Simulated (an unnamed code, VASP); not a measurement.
**Two plane-wave programs on Ti3O4**

Contents of INCAR:

```
SYSTEM = Ti3O4
PREC = Accurate
ENCUT = 600
EDIFF = 1E-6
ISMEAR = -1
SIGMA = 0.05
LREAL = .False.
LASPH = .True.
NELM = 120
ALGO = Normal
ISIF = 2
LWAVE = .False.
LCHARG = .False.
GGA = PS
NBANDS = 39
GGA_COMPAT = .False.
```

Contents of KPOINTS:

```
Automatic mesh
0
Gamma
  9 9 9
  0 0 0
```

POSCAR

```
Ti3O4
1.0
   -2.0659088900      2.0659088900      4.0891339800
    2.0659088900     -2.0659088900      4.0891339800
    2.0659088900      2.0659088900     -4.0891339800
Ti O
3 4
Direct
    0.7364950000      0.2479110000      0.4865220000
    0.5110580000      0.4957450000      0.0044210000
    0.2573360000      0.7671190000      0.5129770000
    0.7480080000      0.7632980000     -0.0125380000
    0.5022640000      0.0062170000      0.5010100000
    0.2351650000      0.2434670000      0.0023830000
   -0.0082420000      0.5024240000      0.4941360000
```

File input.yaml:

```yaml
crystal:
  lattice:
    - [-2.06590889, 2.06590889, 4.08913398]
    - [2.06590889, -2.06590889, 4.08913398]
    - [2.06590889, 2.06590889, -4.08913398]
  atoms:
    - { symbol: Ti, position: [0.736495, 0.247911, 0.486522] }
    - { symbol: Ti, position: [0.511058, 0.495745, 0.004421] }
    - { symbol: Ti, position: [0.257336, 0.767119, 0.512977] }
    - { symbol: O, position: [0.748008, 0.763298, -0.012538] }
    - { symbol: O, position: [0.502264, 0.006217, 0.50101] }
    - { symbol: O, position: [0.235165, 0.243467, 0.002383] }
    - { symbol: O, position: [-0.008242, 0.502424, 0.494136] }
hamiltonian:
  xc: pbesol
  pseudopotentials: { kind: paw }
kpoints:
  mp_grid: { grid: [9, 9, 9] }
scf:
  occupations: { method: fermi_dirac, width: 0.05 }
output:
  forces: true
  stress: true
  eigenvalues: true
```

Change from the starting cell: atoms moved at random, drawn with an rms of 0.05 Å.

Alike in both runs: task single point; functional PBEsol; k mesh 9 × 9 × 9; occupations fermi-dirac, width 0.05 eV; no spin polarisation.

```csv
,VASP,unnamed code
version,VASP 6.6.1,unnamed code
potentials or method,"VASP PAW PBE potentials, release 64 (Ti_sv, O)",unnamed-code PAW
plane-wave cutoff (eV),600,420
valence electrons in the cell,60,60
```

The unnamed code gave:

| Property | Result |
| --- | --- |
| gap on the k mesh at the Fermi level (eV) | none |
| pressure (GPa) | -6.3 |
| traceless stress, the component that is largest in VASP (GPa) | -2.30 |
| rms of the force components (eV/Å) | 0.406 |

Which values does VASP return?

gap on the k mesh at the Fermi level (eV): none; pressure (GPa): -5.8; traceless stress, the component that is largest in VASP (GPa): -2.25; rms of the force components (eV/Å): 0.410.

VASP's potentials were made for PBE, not for PBEsol. Atom by atom the forces differ by 0.010 eV/Å (rms over components). A gap of «none» marks a metal or a gap that the smearing closes. The functional is the same, so the differences come from potentials, cutoffs and numerics.

How long it took:

|  | VASP | unnamed code |
| --- | --- | --- |
| wall time | not given | 19 s |
| run on | 1 core | 4 threads |
| processor | AMD EPYC 9R45 (Zen 5) | Intel Xeon Platinum 8375C (Ice Lake) |
| launch command | `mpirun -np 1 vasp_std > vasp.out` | `dft run input.yaml --threads 4 --pin off --max-ram 11264MiB --backend cpu --events-out ev --progress --plain --runs-dir out` |

Each time is that of a single run on a shared host, so it is rough. A run may also have computed things that aren't shown. The unnamed code was a development build.
